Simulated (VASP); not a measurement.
# Ni (Fm-3m) in VASP: single point with PBEsol+D4

Aim: the single point of Ni with PBEsol+D4.

Program: VASP 6.6.1. These are calculated values, not measurements. Logs are shortened: lines on timing, memory, paths and dates and some standing lists are left out, and cuts for length are marked.

### Step 1. The cell of the first run

It takes space group Fm-3m (No. 225, cubic). Conventional cell: a = 3.445 Å, b = 3.445 Å, c = 3.445 Å, α = 90.00°, β = 90.00°, γ = 90.00°. Within 3.2 Å of Ni (site symmetry m-3m) lie 12 Ni at 2.44 Å.

### Step 2. Single point, PBEsol+D4, collinear spin, ferromagnetic start

Contents of INCAR:

```
SYSTEM = Ni
PREC = Accurate ; ENCUT = 600
EDIFF = 1E-6 ; ISMEAR = 0
SIGMA = 0.1 ; LREAL = .False.
LASPH = .True. ; NELM = 200
ALGO = Normal ; ISIF = 2
LWAVE = .False. ; LCHARG = .True.
ISPIN = 2 ; MAGMOM = 0.81
LORBIT = 11 ; LMAXMIX = 4
GGA = PS ; IVDW = 13
LELF = .True. ; LVHAR = .True.
NBANDS = 15 ; GGA_COMPAT = .False.
```

Contents of KPOINTS:

```
Automatic mesh
0
Gamma
  20 20 20
  0 0 0
```

Contents of POSCAR:

```
Ni
1.0
    0.0000000000      1.7223975182      1.7223975182
    1.7223975182      0.0000000000      1.7223975182
    1.7223975182      1.7223975182      0.0000000000
Ni
1
Direct
    0.0000000000      0.0000000000      0.0000000000
```

Potentials or basis: VASP PAW PBE potentials, release 64 (Ni).

On the command line:

```console
$ cat potpaw_PBE.64/Ni/POTCAR > POTCAR
$ mpirun -np 1 vasp_std > vasp.out
```

OUTCAR:

```text
SYSTEM = Ni
   PREC = Accurate
   ENCUT = 600
   EDIFF = 1E-6
   ISMEAR = 0
   LREAL = .False.
   LASPH = .True.
   NELM = 200
   ISIF = 2
   ISPIN = 2
   LORBIT = 11
   GGA = PS
   IVDW = 13

 ion  position               nearest neighbor table
   1  0.000  0.000  0.000-

  LATTYP: Found a face centered cubic cell.
 ALAT       =     3.4447950364

  Lattice vectors:

 A1 = (   0.0000000000,   1.7223975182,   1.7223975182)
 A2 = (   1.7223975182,   0.0000000000,   1.7223975182)
 A3 = (   1.7223975182,   1.7223975182,   0.0000000000)

Analysis of symmetry for initial positions (statically):
=====================================================================
 Subroutine PRICEL returns:
 Original cell was already a primitive cell.

 Routine SETGRP: Setting up the symmetry group for a
 face centered cubic supercell.

 Subroutine GETGRP returns: Found 48 space group operations
 (whereof 48 operations were pure point group operations)
 out of a pool of 48 trial point group operations.

The static configuration has the point symmetry O_h .

Analysis of symmetry for dynamics (positions and initial velocities):
=====================================================================
 Subroutine PRICEL returns:
 Original cell was already a primitive cell.

 Routine SETGRP: Setting up the symmetry group for a
 face centered cubic supercell.

 Subroutine GETGRP returns: Found 48 space group operations
 (whereof 48 operations were pure point group operations)
 out of a pool of 48 trial point group operations.

The dynamic configuration has the point symmetry O_h .

Analysis of structural, dynamic, and magnetic symmetry:
=====================================================================
 Subroutine PRICEL returns:
 Original cell was already a primitive cell.

 Routine SETGRP: Setting up the symmetry group for a
 face centered cubic supercell.

 Subroutine GETGRP returns: Found 48 space group operations
 (whereof 48 operations were pure point group operations)
 out of a pool of 48 trial point group operations.

The overall configuration has the point symmetry O_h .

 Subroutine INISYM returns: Found 48 space group operations
 (whereof 48 operations are pure point group operations),
 and found     1 'primitive' translations

----------------------------------------------------------------------------------------

                                     Primitive cell

  volume of cell :      10.2195

  direct lattice vectors                    reciprocal lattice vectors
     0.000000000  1.722397518  1.722397518    -0.290293033  0.290293033  0.290293033
     1.722397518  0.000000000  1.722397518     0.290293033 -0.290293033  0.290293033
     1.722397518  1.722397518  0.000000000     0.290293033  0.290293033 -0.290293033

  length of vectors
     2.435837930  2.435837930  2.435837930     0.502802283  0.502802283  0.502802283

  position of ions in fractional coordinates (direct lattice)
     0.000000000  0.000000000  0.000000000

  ion indices of the primitive-cell ions
   primitive index   ion index
                 1           1

----------------------------------------------------------------------------------------

 KPOINTS: Automatic mesh

Automatic generation of k-mesh.
 Grid dimensions read from file:
 generate k-points for:   20   20   20

 Generating k-lattice:

  Cartesian coordinates                     Fractional coordinates (reciprocal lattice)
    -0.014514652  0.014514652  0.014514652     0.050000000  0.000000000  0.000000000
     0.014514652 -0.014514652  0.014514652     0.000000000  0.050000000  0.000000000
     0.014514652  0.014514652 -0.014514652     0.000000000  0.000000000  0.050000000

  Length of vectors
     0.025140114  0.025140114  0.025140114

  Shift w.r.t. Gamma in fractional coordinates (k-lattice)
     0.000000000  0.000000000  0.000000000

 Subroutine IBZKPT returns following result:
 ===========================================

 Found    256 irreducible k-points:

 Following reciprocal coordinates:
            Coordinates               Weight
  0.000000  0.000000  0.000000      1.000000
  0.050000  0.000000  0.000000      8.000000
  0.100000  0.000000  0.000000      8.000000
  0.150000  0.000000  0.000000      8.000000
  0.200000  0.000000  0.000000      8.000000
  0.250000  0.000000  0.000000      8.000000
[... 16 lines left out ...]
 -0.400000  0.050000  0.000000     24.000000
 -0.350000  0.050000  0.000000     24.000000
 [... further k-points ...]
   k-points           NKPTS =    256   k-points in BZ     NKDIM =    256   number of bands    NBANDS=     15
   number of dos      NEDOS =    301   number of ions     NIONS =      1
   total plane-waves  NPLWV =   8000
   dimension x,y,z NGX =    20 NGY =   20 NGZ =   20
   dimension x,y,z NGXF=    40 NGYF=   40 NGZF=   40
   ions per type =               1
   NGX,Y,Z   is equivalent  to a cutoff of  13.65, 13.65, 13.65 a.u.
   NGXF,Y,Z  is equivalent  to a cutoff of  27.30, 27.30, 27.30 a.u.
 SYSTEM =  Ni
   PREC   = accura    normal or accurate (medium, high low for compatibility)
   ISTART =      0    job   : 0-new  1-cont  2-samecut
   ICHARG =      2    charge: 1-file 2-atom 10-const
   ISPIN  =      2    spin polarized calculation?
   LNONCOLLINEAR =      F non collinear calculations
   LSORBIT =      F    spin-orbit coupling
   LASPH  =      T    aspherical Exc in radial PAW
   ENCUT  =  600.0 eV  44.10 Ry    6.64 a.u.   4.86  4.86  4.86*2*pi/ulx,y,z
   NELM   =    200;   NELMIN=  2; NELMDL= -5     # of ELM steps
   EDIFF  = 0.1E-05   stopping-criterion for ELM
   LREAL  =      F    real-space projection
   EDIFFG = 0.1E-04   stopping-criterion for IOM
   NSW    =      0    number of steps for IOM
   IBRION =     -1    ionic relax: 0-MD 1-quasi-New 2-CG
   NFREE  =      0    steps in history (QN), initial steepest desc. (CG)
   ISIF   =      2    stress and relaxation
   ISYM   =      2    0-nonsym 1-usesym 2-fastsym
   POTIM  = 0.5000    time-step for ionic-motion
   TEBEG  =    0.0;   TEEND  =   0.0 temperature during run
   PSTRESS=    0.0 pullay stress
   NELECT =      10.0000    total number of electrons
   NUPDOWN=      -1.0000    fix difference up-down
   EMIN   =  10.00;   EMAX   =-10.00  energy-range for DOS
   EFERMI =   0.00;   METHOD = LEGACY
   ISMEAR =     0;   SIGMA  =   0.10  broadening in eV -4-tet -1-fermi 0-gaus
   EFERMI_NEDOS =   21; number of points for ismear=-14 and -15
   IALGO  =     38    algorithm
   IMIX   =      4    mixing-type and parameters
     AMIX     =   0.40;   BMIX     =  1.00
     AMIX_MAG =   1.60;   BMIX_MAG =  1.00
  volume/ion in A,a.u.               =      10.22        68.96
  Fermi-wavevector in a.u.,A,eV,Ry     =   1.625292  3.071357 35.940805  2.641575
  Thomas-Fermi vector in A             =   2.718439
   LORBIT       =     11    0 simple, 1 ext, 2 COOP (PROOUT), +10 PAW based schemes
   GGA     = PS    functional components
   LHFCALC =     F    Hartree Fock is set to
   AEXX    =    0.0000 exact exchange contribution
   IVDW    =    13    specifies the selected vdW correction
   LEPSILON=     F    determine dielectric tensor
   LRPA    =     F    only Hartree local field effects (RPA)
 spin polarized calculation
 Gauss-broadening in eV      SIGMA  =   0.10
  energy-cutoff  :      600.00
  volume of cell :       10.22
 maximum number of plane-waves:       360
   NGX =  9   NGY =  9   NGZ =  9

 number of electron      10.0000000 magnetization       0.8100000

 number of electron       9.9999992 magnetization       0.6202933

 Free energy of the ion-electron system (eV)
  ---------------------------------------------------
  ext. energy  EPLUGINS =         0.00000000
  ---------------------------------------------------
  free energy    TOTEN  =        -6.13791431 eV

  energy without entropy =       -6.12960529  energy(sigma->0) =       -6.13375980

 E-fermi :  10.1016     XC(G=0): -13.8114

 val. band max:       10.0998627534   @ k =  -0.4000   0.2500   0.0000
 cond. band min:      10.1019612145   @ k =   0.4000   0.0000   0.0000
 fundamental gap:      0.0020984611
 Fermi energy:        10.1016471725

 spin component 1

 k-point     1 :       0.0000    0.0000    0.0000
  band No.  band energies     occupation
      1       0.5954      1.00000
      2       7.5092      1.00000
      3       7.5092      1.00000
      4       7.5092      1.00000
      5       8.7870      1.00000
      6       8.7870      1.00000
      7      34.3281      0.00000
      8      38.6614      0.00000
      9      38.6614      0.00000
     10      38.6614      0.00000
     11      41.8044      0.00000
     12      41.8044      0.00000
     13      41.8044      0.00000
     14      44.6709      0.00000
     15      51.6688      0.00000

 k-point     2 :       0.0500    0.0000    0.0000
  band No.  band energies     occupation
      1       0.6981      1.00000
      2       7.4806      1.00000
      3       7.5335      1.00000
      4       7.5335      1.00000
      5       8.7762      1.00000
      6       8.7762      1.00000
      7      34.0698      0.00000
      8      37.2489      0.00000
      9      38.4300      0.00000
     10      38.4300      0.00000
     11      42.1458      0.00000
     12      42.1458      0.00000
     13      42.6472      0.00000
     14      45.5320      0.00000
     15      50.5796      0.00000
[... 365 lines left out ...]
      3       7.5907      1.00000
      4       8.3892      1.00000
      5       9.3466      1.00000
      6       9.8528      0.99978
      7      17.8234      0.00000
      8      32.3109      0.00000
      9      34.7564      0.00000
     10      36.2586      0.00000
     11      38.9948      0.00000
     12      40.4384      0.00000
     13      45.7343      0.00000
     14      54.6349      0.00000
     15      54.7239      0.00000

 k-point    24 :      -0.3500    0.0500    0.0000
  band No.  band energies     occupation
      1       4.5512      1.00000
      2       7.5900      1.00000
      3       7.6500      1.00000
      4       7.7467      1.00000
      5       9.1649      1.00000
      6       9.5412      1.00000
      7      19.7247      0.00000
      8      32.4362      0.00000
      9      35.0016      0.00000
     10      37.1386      0.00000
     11      39.0014      0.00000
     12      40.9201      0.00000
     13      45.4436      0.00000
     14      52.3620      0.00000
     15      53.5797      0.00000

 [... further k-points ...]

 spin component 2

 k-point     1 :       0.0000    0.0000    0.0000
  band No.  band energies     occupation
      1       0.5884      1.00000
      2       8.2249      1.00000
      3       8.2249      1.00000
      4       8.2249      1.00000
      5       9.3943      1.00000
      6       9.3943      1.00000
      7      34.2244      0.00000
      8      38.6598      0.00000
      9      38.6598      0.00000
     10      38.6598      0.00000
     11      41.9308      0.00000
     12      41.9308      0.00000
     13      41.9308      0.00000
     14      44.5860      0.00000
     15      51.8785      0.00000

 k-point     2 :       0.0500    0.0000    0.0000
  band No.  band energies     occupation
      1       0.6913      1.00000
      2       8.1930      1.00000
      3       8.2501      1.00000
      4       8.2501      1.00000
      5       9.3828      1.00000
      6       9.3828      1.00000
      7      33.9918      0.00000
      8      37.2627      0.00000
      9      38.4474      0.00000
     10      38.4474      0.00000
     11      42.2503      0.00000
     12      42.2503      0.00000
     13      42.7040      0.00000
     14      45.4808      0.00000
     15      50.7634      0.00000
[... 365 lines left out ...]
      3       8.2077      1.00000
      4       8.6554      1.00000
      5      10.0781      0.63039
      6      10.4723      0.00000
      7      18.1487      0.00000
      8      32.2759      0.00000
      9      34.8125      0.00000
     10      36.3588      0.00000
     11      39.0712      0.00000
     12      40.4964      0.00000
     13      45.8696      0.00000
     14      54.7280      0.00000
     15      55.5751      0.00000

 k-point    24 :      -0.3500    0.0500    0.0000
  band No.  band energies     occupation
      1       4.7777      1.00000
      2       8.0952      1.00000
      3       8.2240      1.00000
      4       8.2757      1.00000
      5       9.8813      0.99908
      6      10.2265      0.03878
      7      19.9864      0.00000
      8      32.4246      0.00000
      9      35.0404      0.00000
     10      37.2511      0.00000
     11      39.0669      0.00000
     12      40.9716      0.00000
     13      45.5393      0.00000
     14      52.4572      0.00000
     15      54.0667      0.00000

 [... further k-points ...]

------------------------ aborting loop because EDIFF is reached ----------------------------------------

  DFT-D4 for vdW energy calculation

  Edisp (eV):   -0.27720

  FORCE on cell =-STRESS in cart. coord.  units (eV):
  Direction    XX          YY          ZZ          XY          YZ          ZX
  --------------------------------------------------------------------------------------
  -------------------------------------------------------------------------------------
  Total      -0.02175    -0.02175    -0.02175     0.00000     0.00000     0.00000
  in kB      -3.40919    -3.40919    -3.40919     0.00000     0.00000     0.00000
  external pressure =       -3.41 kB  Pullay stress =        0.00 kB

 VOLUME and BASIS-vectors are now :
 -----------------------------------------------------------------------------
  energy-cutoff  :      600.00
  volume of cell :       10.22
      direct lattice vectors                 reciprocal lattice vectors
     0.000000000  1.722397518  1.722397518    -0.290293033  0.290293033  0.290293033
     1.722397518  0.000000000  1.722397518     0.290293033 -0.290293033  0.290293033
     1.722397518  1.722397518  0.000000000     0.290293033  0.290293033 -0.290293033

 POSITION                                       TOTAL-FORCE (eV/Angst)
 -----------------------------------------------------------------------------------
      0.00000      0.00000      0.00000        -0.000000     -0.000000     -0.000000
 -----------------------------------------------------------------------------------
    total drift:                                0.000000     -0.000000      0.000000

  FREE ENERGIE OF THE ION-ELECTRON SYSTEM (eV)
  ---------------------------------------------------
  free  energy   TOTEN  =        -6.4151148302 eV

  energy  without entropy=       -6.4068058171  energy(sigma->0) =       -6.41096032

 total charge

# of ion       s       p       d       tot
------------------------------------------
    1        0.529   0.562   8.342   9.433

 magnetization (x)

# of ion       s       p       d       tot
------------------------------------------
    1       -0.006  -0.024   0.655   0.625
```

Wall time 2.3 min (1 thread of Intel Xeon 8481C, shared host); peak memory 0.19 GiB.

What came out:

```yaml
Free_energy: -6.4151 eV
Pressure: -0.3 GPa
Net_moment: 0.62 μB per cell
Site_moments: Ni +0.62 μB
Valence_electrons_inside_the_program's_atomic_spheres: Ni 9.43
Dispersion_energy_per_atom: -0.277 eV
```

Levels at points of the mesh, in eV from the Fermi level:
Spin up:
```csv
k point,band 2,band 3,band 4,band 5,band 6,band 7,band 8,band 9
"(0.00, 0.00, 0.00)",-2.59,-2.59,-2.59,-1.31,-1.31,24.23,28.56,28.56
"(0.50, 0.00, 0.00)",-2.59,-2.59,-0.58,-0.58,-0.46,6.10,22.69,25.72
"(0.50, 0.50, 0.00)",-4.54,-0.53,-0.42,-0.42,2.43,9.76,15.36,15.36
```
Spin down:
```csv
k point,band 3,band 4,band 5,band 6,band 7,band 8
"(0.00, 0.00, 0.00)",-1.88,-1.88,-0.71,-0.71,24.12,28.56
"(0.50, 0.00, 0.00)",-1.98,-0.49,0.17,0.17,6.52,22.59
"(0.50, 0.50, 0.00)",0.10,0.40,0.40,2.43,10.04,15.39
```

Caveat: the PAW data sets were made with another functional, which shifts forces and pressure a little.
